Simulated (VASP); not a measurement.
A run of VASP 6.6.1 is set up as follows.

INCAR

```
PREC     = Accurate       # precision mode
ENCUT    = 520            # plane-wave cutoff, eV
EDIFF    = 1E-6           # SCF threshold, eV
ISMEAR   = -1             # smearing method
SIGMA    = 0.01           # smearing width, eV
LREAL    = Auto         
LASPH    = True           # aspherical terms in the spheres
NELM     = 120            # most SCF steps
ALGO     = Normal         # electronic algorithm
ISIF     = 2              # what is computed and relaxed
LWAVE    = False          # write WAVECAR
LCHARG   = False          # write CHGCAR
NELECT   = 122.0        
NBANDS   = 82             # bands
GGA_COMPAT= False
```

The input KPOINTS:

```
Automatic mesh
0
Gamma
  1 1 1
  0.25 0.25 0.25
```

Contents of POSCAR:

```
Al16N15
1.0
    6.2595139128      0.0000000578      0.0000000000
   -3.1297570064      5.4208980350      0.0000000000
    0.0000000000      0.0000000000     10.0348065929
Al N
16 15
Direct
    0.3318147562      0.1660143384      0.2501706644
    0.1677252509      0.3305260850      0.5015037561
    0.3322810991      0.1667242133      0.7500036903
    0.1656467325      0.3327382971      0.9990955619
    0.3321296592      0.6630661403      0.2484756465
    0.1730148360      0.8358269369      0.4998630336
    0.3308613743      0.6643248297      0.7502446480
    0.1657025581      0.8334015317      0.9994121870
    0.8354209900      0.1666410569      0.2486189376
    0.6626901848      0.3258169254      0.4999362503
    0.8339169833      0.1669022355      0.7501897276
    0.6649623053      0.3325233586      0.9994597481
    0.8324045852      0.6658281272      0.2416395098
    0.6631511292      0.8346548191      0.5010903805
    0.8325304464      0.6660924117      0.7506126348
    0.6651541189      0.8334596156      0.9987158918
    0.3337460985      0.1645041409      0.4400861663
    0.1676521484      0.3307297291      0.1893758101
    0.3314869409      0.1669282216      0.9397585022
    0.1669737434      0.3313186287      0.6898277638
    0.3310193509      0.6632845950      0.4387478898
    0.1669698233      0.8309529336      0.1926829807
    0.3308122171      0.6680442525      0.9399540312
    0.1652072993      0.8311881221      0.6874448396
    0.8347499713      0.1670118493      0.4389379795
    0.6663703351      0.3308314252      0.1925853951
    0.8304730255      0.1677188305      0.9398980466
    0.6683068860      0.3338433985      0.6876174516
    0.6675299990      0.8321003293      0.1909454873
    0.8310034307      0.6673860776      0.9406573251
    0.6666207397      0.8303786609      0.6886682984
```

Potentials or basis: VASP PAW LDA potentials, release 64 (Al, N).

Command:

```bash
$ cat potpaw_LDA.64/Al/POTCAR potpaw_LDA.64/N/POTCAR > POTCAR
$ mpirun -np 1 vasp_std > vasp.out
```

**Question.** Predict the largest force.

**Answer.** 0.312 eV/Å.

Forces in eV/Å, atoms in the order of the input:
```
Al   0.108 -0.070 -0.131
Al  -0.231  0.123  0.012
Al   0.104 -0.057  0.044
Al  -0.106  0.065  0.010
Al   0.105 -0.054  0.060
Al   0.218 -0.115  0.153
Al   0.091 -0.064  0.009
Al  -0.099  0.058  0.025
Al   0.088 -0.047  0.065
Al   0.215 -0.146  0.150
Al   0.097 -0.046  0.004
Al  -0.110  0.066  0.012
Al   0.134 -0.098 -0.190
Al  -0.261  0.162 -0.052
Al   0.111 -0.058  0.047
Al  -0.107  0.062 -0.010
N   -0.121  0.081 -0.148
N   -0.151  0.091  0.006
N    0.165 -0.097 -0.014
N   -0.138  0.078 -0.026
N    0.178  0.081  0.063
N   -0.154  0.106 -0.077
N    0.182 -0.097 -0.013
N   -0.133  0.048  0.026
N    0.019 -0.180  0.054
N   -0.109  0.124 -0.058
N    0.178 -0.123 -0.017
N   -0.154  0.045 -0.002
N   -0.187  0.041  0.088
N    0.165 -0.095 -0.014
N   -0.094  0.117 -0.075
```

Caveat: the k points lie up to 0.58 Å⁻¹ apart; the cell carries a net charge on a neutralising background, which shifts energy and pressure.

Run time: the LDA single point behind this (31 atoms in its input) took 4.3 min of wall time on one MPI rank of Intel Xeon Platinum 8559C (Emerald Rapids). The host was shared, so the time is rough.
